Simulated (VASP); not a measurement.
A run of VASP 6.6.1 is set up as follows.

INCAR

```
SYSTEM = Cs5I2
PREC = Accurate
ENCUT = 520
EDIFF = 1E-6
ISMEAR = 0
SIGMA = 0.1
LREAL = .False.
LASPH = .True.
NELM = 100
ALGO = Normal
ISIF = 2
LWAVE = .False.
LCHARG = .False.
GGA = PE
NBANDS = 38
```

File KPOINTS:

```
regular mesh
0
Gamma
  6 6 4
  0 0 0
```

Contents of POSCAR:

```
Cs5I2
1.0
    7.9856419852      0.0000000000      0.0000000000
   -3.9928209926      6.9157688247      0.0000000000
    0.0000000000      0.0000000000     12.3833002307
Cs I
5 2
Direct
    0.3333333333      0.6666666667      0.2927502497
    0.3333333333      0.6666666667      0.7072497503
    0.6666666667      0.3333333333      0.7072497503
    0.6666666667      0.3333333333      0.2927502497
    0.0000000000      0.0000000000      0.0000000000
    0.3333333333      0.6666666667      0.0000000000
    0.6666666667      0.3333333333      0.0000000000
```

Potentials or basis: VASP PAW PBE potentials, release 64 (Cs_sv, I).

The run is started by

```bash
$ cat potpaw_PBE.64/Cs_sv/POTCAR potpaw_PBE.64/I/POTCAR > POTCAR
$ mpirun -np 1 vasp_std > vasp.out
```

Q: What does it give for the band gap on the k mesh?

A: Zero (an odd number of electrons rules out a gap without spin polarisation).

Q: Predict the pressure.

A: 0.0 GPa.

Q: Estimate the largest force.

A: 0.008 eV/Å.

Forces in eV/Å, atoms in the order of the input:
```
Cs   0.000  0.000  0.008
Cs   0.000  0.000 -0.008
Cs   0.000  0.000 -0.008
Cs   0.000  0.000  0.008
Cs   0.000  0.000  0.000
I    0.000  0.000  0.000
I    0.000  0.000  0.000
```

Caveat: spin-orbit coupling is left out, which moves the levels of the heavy elements.

The PBE single point behind this (7 atoms in its input) took 4.7 min (wall time) on one MPI rank of AMD EPYC 9R45 (Zen 5). The host was shared with other jobs, which can slow a run.
